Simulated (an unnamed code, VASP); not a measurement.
Two plane-wave programs on Hf2Si

```
Hf Si
1.0
     0.00000    3.79349    3.79349
     3.79349    0.00000    3.79349
     3.79349    3.79349    0.00000
Hf Si
4 2
Direct
  0.12500 0.12500 0.12500
  0.62500 0.12500 0.12500
  0.12500 0.12500 0.62500
  0.12500 0.62500 0.12500
  0.50000 0.50000 0.50000
  0.75000 0.75000 0.75000
```

Change from the starting cell: species swapped into the TaCo2 type (Fd-3m, No. 227).

Alike in both runs: task relaxation of cell and atoms; functional PBE; k mesh 4 × 4 × 4; occupations gaussian, width 0.1 eV; no spin polarisation.

```csv
,VASP,unnamed code
version,VASP 6.6.1,unnamed code
potentials or method,"VASP PAW PBE potentials, release 64 (Hf_pv, Si), cutoff 500 eV","scalar-relativistic, plane waves, PAW"
valence electrons in the cell,48,112
```

VASP gave:

| Item | Value |
| --- | --- |
| gap on the k mesh at the Fermi level, each at its own relaxed structure (eV) | none |
| relaxed volume (Å³/atom) | 20.63 |
| relaxed cell length with the largest relative difference (Å) | 5.594 |

Q: What did the unnamed code give for the same quantities?

A: gap on the k mesh at the Fermi level, each at its own relaxed structure (eV): none; relaxed volume (Å³/atom): 20.82; relaxed cell length with the largest relative difference (Å): 5.611.

A gap of «none» marks a metal or a gap that the smearing closes. VASP's potentials hold 48 valence electrons a cell and the unnamed code's 112, so a difference there can come from the potentials and not from the codes.

Spin-orbit coupling is off throughout.

Time and hardware:

- unnamed code: 16 s of wall time on 1 thread of an Arm Neoverse V2, started by `dft run input.yaml --threads 1 --pin off --max-ram 2048MiB --backend cpu --events-out ev --progress --plain --runs-dir out`.

Each time is that of a single run on a host shared with other jobs, which can slow it. The unnamed code's time covers its whole relaxation, of 4 steps. The unnamed code was a development build. These times show the scale of the cost.
